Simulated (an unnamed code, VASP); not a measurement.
# CaOs in VASP and in the unnamed code

```
CELL_PARAMETERS angstrom
1.50283 0.86766 4.78607
-1.50283 0.86766 4.78607
0.00000 -1.73532 4.78607
ATOMIC_POSITIONS crystal
Ca 0.00000 0.00000 0.00000
Os 0.50000 0.50000 0.50000
```

Alike in both runs: functional PBE; k mesh 6 × 6 × 6; occupations gaussian, width 0.1 eV; no spin polarisation.

The unnamed code relaxed the structure, and its values are those at the end. VASP's run is a single point on that final structure, the one shown.

```csv
,VASP,unnamed code
version,VASP 6.6.1,unnamed code
potentials or method,"VASP PAW PBE potentials, release 64 (Ca_sv, Os)","scalar-relativistic, plane waves, PAW"
plane-wave cutoff (eV),520,420
valence electrons in the cell,18,26
```

```tsv
	VASP	unnamed code	unnamed code less VASP
gap on the k mesh at the Fermi level (eV)	none	none	-
pressure (GPa)	0.0	-0.1	-0.10
```

A gap of «none» marks a metal or a gap that the smearing closes. With one functional, cell and mesh, what is left measures potentials, basis and numerics. VASP's potentials hold 18 valence electrons a cell and the unnamed code's 26, so a difference there can come from the potentials and not from the codes.

The k mesh is coarse, so the values compare programs but aren't converged. Spin-orbit coupling is off throughout.

Time and hardware:

|  | VASP | unnamed code |
| --- | --- | --- |
| wall time | not given | 13 s |
| run on | 1 core | 1 thread |
| processor | Intel Xeon 6975P-C (Granite Rapids) | Arm Neoverse V1 |
| launch command | `mpirun -np 1 vasp_std > vasp.out` | `dft run input.yaml --threads 1 --pin off --max-ram 2048MiB --backend cpu --events-out ev --progress --plain --runs-dir out` |

Each time is that of a single run on a host shared with other jobs, which can slow it. The unnamed code's time covers its whole relaxation, of 7 steps. The unnamed code was a development build.
